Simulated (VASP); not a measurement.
# Au (Fm-3m) in VASP: single point with LDA

Aim: the single point of Au with LDA.

Everything below comes from runs of VASP 6.6.1. Logs are shortened: lines on timing, memory, paths and dates and some standing lists are left out, and cuts for length are marked.

## (1) The cell of the first run

The structure is cubic, space group Fm-3m (No. 225). Conventional cell: a = 4.047 Å, b = 4.047 Å, c = 4.047 Å, α = 90.00°, β = 90.00°, γ = 90.00°. Within 3.8 Å of Au (site symmetry m-3m) lie 12 Au at 2.86 Å.

## (2) Single point, LDA

File INCAR:

```
SYSTEM = Au
ALGO = Normal ; EDIFF = 1E-6
ENCUT = 500 ; GGA = CA
GGA_COMPAT = .False. ; ISIF = 2
ISMEAR = -1 ; LASPH = .True.
LCHARG = .False. ; LREAL = .False.
LWAVE = .False. ; NBANDS = 12
NELM = 120 ; PREC = Accurate
SIGMA = 0.05
```

File KPOINTS:

```
k-points
0
Gamma
  11 11 11
  0 0 0
```

File POSCAR:

```
Au
1.0
    0.0000000000      2.0236995293      2.0236995293
    2.0236995293      0.0000000000      2.0236995293
    2.0236995293      2.0236995293      0.0000000000
Au
1
Direct
    0.0000000000      0.0000000000      0.0000000000
```

Potentials or basis: VASP PAW LDA potentials, release 64 (Au).

Command:

```console
cat potpaw_LDA.64/Au/POTCAR > POTCAR
mpirun -np 1 vasp_std > vasp.out
```

OUTCAR:

```text
SYSTEM = Au
   EDIFF = 1E-6
   ENCUT = 500
   GGA = CA
   ISIF = 2
   ISMEAR = -1
   LASPH = .True.
   LREAL = .False.
   NELM = 120
   PREC = Accurate

 ion  position               nearest neighbor table
   1  0.000  0.000  0.000-

  LATTYP: Found a face centered cubic cell.
 ALAT       =     4.0473990586

  Lattice vectors:

 A1 = (   0.0000000000,   2.0236995293,   2.0236995293)
 A2 = (   2.0236995293,   0.0000000000,   2.0236995293)
 A3 = (   2.0236995293,   2.0236995293,   0.0000000000)

Analysis of symmetry for initial positions (statically):
=====================================================================
 Subroutine PRICEL returns:
 Original cell was already a primitive cell.

 Routine SETGRP: Setting up the symmetry group for a
 face centered cubic supercell.

 Subroutine GETGRP returns: Found 48 space group operations
 (whereof 48 operations were pure point group operations)
 out of a pool of 48 trial point group operations.

The static configuration has the point symmetry O_h .

Analysis of symmetry for dynamics (positions and initial velocities):
=====================================================================
 Subroutine PRICEL returns:
 Original cell was already a primitive cell.

 Routine SETGRP: Setting up the symmetry group for a
 face centered cubic supercell.

 Subroutine GETGRP returns: Found 48 space group operations
 (whereof 48 operations were pure point group operations)
 out of a pool of 48 trial point group operations.

The dynamic configuration has the point symmetry O_h .

 Subroutine INISYM returns: Found 48 space group operations
 (whereof 48 operations are pure point group operations),
 and found     1 'primitive' translations

----------------------------------------------------------------------------------------

                                     Primitive cell

  volume of cell :      16.5756

  direct lattice vectors                    reciprocal lattice vectors
     0.000000000  2.023699529  2.023699529    -0.247072252  0.247072252  0.247072252
     2.023699529  0.000000000  2.023699529     0.247072252 -0.247072252  0.247072252
     2.023699529  2.023699529  0.000000000     0.247072252  0.247072252 -0.247072252

  length of vectors
     2.861943321  2.861943321  2.861943321     0.427941694  0.427941694  0.427941694

  position of ions in fractional coordinates (direct lattice)
     0.000000000  0.000000000  0.000000000

  ion indices of the primitive-cell ions
   primitive index   ion index
                 1           1

[... 79 lines left out ...]
   POTIM  = 0.5000    time-step for ionic-motion
   TEBEG  =    0.0;   TEEND  =   0.0 temperature during run
   PSTRESS=    0.0 pullay stress
   NELECT =      11.0000    total number of electrons
   NUPDOWN=      -1.0000    fix difference up-down
   EMIN   =  10.00;   EMAX   =-10.00  energy-range for DOS
   EFERMI =   0.00;   METHOD = LEGACY
   ISMEAR =    -1;   SIGMA  =   0.05  broadening in eV -4-tet -1-fermi 0-gaus
   EFERMI_NEDOS =   21; number of points for ismear=-14 and -15
   IALGO  =     38    algorithm
   IMIX   =      4    mixing-type and parameters
     AMIX     =   0.40;   BMIX     =  1.00
     AMIX_MAG =   1.60;   BMIX_MAG =  1.00
  volume/ion in A,a.u.               =      16.58       111.86
  Fermi-wavevector in a.u.,A,eV,Ry     =   1.427961  2.698455 27.743269  2.039073
  Thomas-Fermi vector in A             =   2.548074
   LORBIT       =      0    0 simple, 1 ext, 2 COOP (PROOUT), +10 PAW based schemes
   GGA     = CA    functional components
   LHFCALC =     F    Hartree Fock is set to
   AEXX    =    0.0000 exact exchange contribution
   IVDW    =     0    specifies the selected vdW correction
   LEPSILON=     F    determine dielectric tensor
   LRPA    =     F    only Hartree local field effects (RPA)
 non-spin polarized calculation
  energy-cutoff  :      500.00
  volume of cell :       16.58
 maximum number of plane-waves:       440
 NGX is ok and might be reduce to    24

 number of electron      10.9999999 magnetization

 Free energy of the ion-electron system (eV)
  ---------------------------------------------------
  ext. energy  EPLUGINS =         0.00000000
  ---------------------------------------------------
  free energy    TOTEN  =        -4.45448509 eV

  energy without entropy =       -4.45291144  energy(sigma->0) =       -4.45369827

 E-fermi :   9.7530     XC(G=0): -13.1438

 val. band max:        9.6229236776   @ k =   0.4545   0.2727   0.0000
 cond. band min:       9.8444443932   @ k =  -0.4545   0.0909   0.0000
 fundamental gap:      0.2215207156
 Fermi energy:         9.7529929761

 k-point     1 :       0.0000    0.0000    0.0000
  band No.  band energies     occupation
      1      -0.4495      2.00000
      2       4.9004      2.00000
      3       4.9004      2.00000
      4       4.9004      2.00000
      5       6.5145      2.00000
      6       6.5145      2.00000
      7      24.2078      0.00000
      8      28.3193      0.00000
      9      28.3193      0.00000
     10      28.3193      0.00000
     11      33.4389      0.00000
     12      38.3344      0.00000
[... 331 lines left out ...]
 k-point    24 :      -0.1818    0.1818    0.0000
  band No.  band energies     occupation
      1       2.1842      2.00000
      2       4.2563      2.00000
      3       5.1085      2.00000
      4       5.8184      2.00000
      5       5.8688      2.00000
      6       7.7711      2.00000
      7      21.2707      0.00000
      8      23.3146      0.00000
      9      27.5133      0.00000
     10      28.9884      0.00000
     11      31.8896      0.00000
     12      34.5870      0.00000

 [... further k-points ...]

------------------------ aborting loop because EDIFF is reached ----------------------------------------

  FORCE on cell =-STRESS in cart. coord.  units (eV):
  Direction    XX          YY          ZZ          XY          YZ          ZX
  --------------------------------------------------------------------------------------
  -------------------------------------------------------------------------------------
  Total        0.0538179      0.0538179      0.0538179     -0.0000000      0.0000000     -0.0000000
  in kB        5.2019864      5.2019864      5.2019864     -0.0000000      0.0000000     -0.0000000
  external PRESSURE =       5.2019864 kB  Pullay stress =       0.0000000 kB

 VOLUME and BASIS-vectors are now :
 -----------------------------------------------------------------------------
  energy-cutoff  :      500.00
  volume of cell :       16.58
      direct lattice vectors                 reciprocal lattice vectors
     0.000000000  2.023699529  2.023699529    -0.247072252  0.247072252  0.247072252
     2.023699529  0.000000000  2.023699529     0.247072252 -0.247072252  0.247072252
     2.023699529  2.023699529  0.000000000     0.247072252  0.247072252 -0.247072252

 POSITION                                       TOTAL-FORCE (eV/Angst)
 -----------------------------------------------------------------------------------
      0.00000      0.00000      0.00000         0.000000      0.000000      0.000000
 -----------------------------------------------------------------------------------
    total drift:                                0.000000     -0.000000     -0.000000

  FREE ENERGIE OF THE ION-ELECTRON SYSTEM (eV)
  ---------------------------------------------------
  free  energy   TOTEN  =        -4.4544850947 eV

  energy  without entropy=       -4.4529114385  energy(sigma->0) =       -4.45369827
```

stdout:

```text
POSCAR found type information on POSCAR Au
 POSCAR found :  1 types and       1 ions
 scaLAPACK will be used
 LDA part: xc-table for (Slater(with rela. corr.)+CA(PZ))
 , standard interpolation
 POSCAR, INCAR and KPOINTS ok, starting setup
 FFT: planning ... GRIDC
 FFT: planning ... GRID_SOFT
 FFT: planning ... GRID
 WAVECAR not read
 entering main loop
```

Run time: 7 s. Hardware: 1 thread of Intel Xeon (Emerald Rapids), shared host; peak memory 0.14 GiB.

Results:

- Free energy: -4.4545 eV
- Pressure: 0.5 GPa
- Band gap on the k mesh: zero (an odd number of electrons rules out a gap without spin polarisation)

Caveat: spin-orbit coupling is left out, which moves the levels of the heavy elements.

The gap in the log of VASP goes by the Fermi energy; the results here count the filled bands.